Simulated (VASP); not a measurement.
Write the native input for VASP 6.6.1 that does the following.

```
Task                   : relaxation of cell and atoms
Functional             : PBEsol
Potentials or basis    : VASP PAW PBE potentials, release 64 (Ga_d)
Cutoff                 : 600 eV
k mesh                 : 24 × 24 × 20
Occupations            : gaussian, width 0.1 eV
Spin                   : no spin polarisation
Dipole correction      : no
Further INCAR settings : ALGO = Fast; EDIFF = 1e-07; IBRION = 2; EDIFFG = -0.01; NSW = 100; ISIF = 3
```

The structure of Ga lies in POSCAR:

```
Ga
1.0
    2.7985705343      0.0000000000      0.0000000000
   -1.3992852671      2.4236331770      0.0000000000
    0.0000000000      0.0000000000      2.6743824968
Ga
1
Direct
    0.0000000000      0.0000000000      0.0000000000
```

This isn't the form of Ga at room conditions, which is orthorhombic.

The input as run:

INCAR

```
SYSTEM = Ga
ALGO = Fast
EDIFF = 1E-7
EDIFFG = -0.01
ENCUT = 600
GGA = PS
IBRION = 2
ISIF = 3
ISMEAR = 0
LASPH = .True.
LCHARG = .False.
LREAL = .False.
LWAVE = .False.
NELM = 60
NSW = 100
PREC = Accurate
SIGMA = 0.1
```

KPOINTS

```
k-points
0
Gamma
  24 24 20
  0 0 0
```

Potentials or basis: VASP PAW PBE potentials, release 64 (Ga_d).

The run is started by

```console
$ cat potpaw_PBE.64/Ga_d/POTCAR > POTCAR
$ mpirun -np 1 vasp_std > vasp.out
```

Results of the run:

The relaxed volume is 18.15 Å³/atom. The relaxed cell is a = 2.795 Å, b = 2.795 Å, c = 2.682 Å, α = 90.00°, β = 90.00°, γ = 120.00°, the space group after relaxing (to 0.1 Å) is P6/mmm (No. 191) and the energy gained by relaxing is 0.0 meV/atom. The ionic steps are 4. The pressure after relaxing is -0.1 GPa. The band gap on the k mesh is zero (an odd number of electrons rules out a gap without spin polarisation).

Caveat: the PAW data sets were made with another functional, which shifts forces and pressure a little.

Wall time 5.4 min on 1 thread of Oxide Virtual Turin-like Processor, on a shared host, peak memory 0.25 GiB.
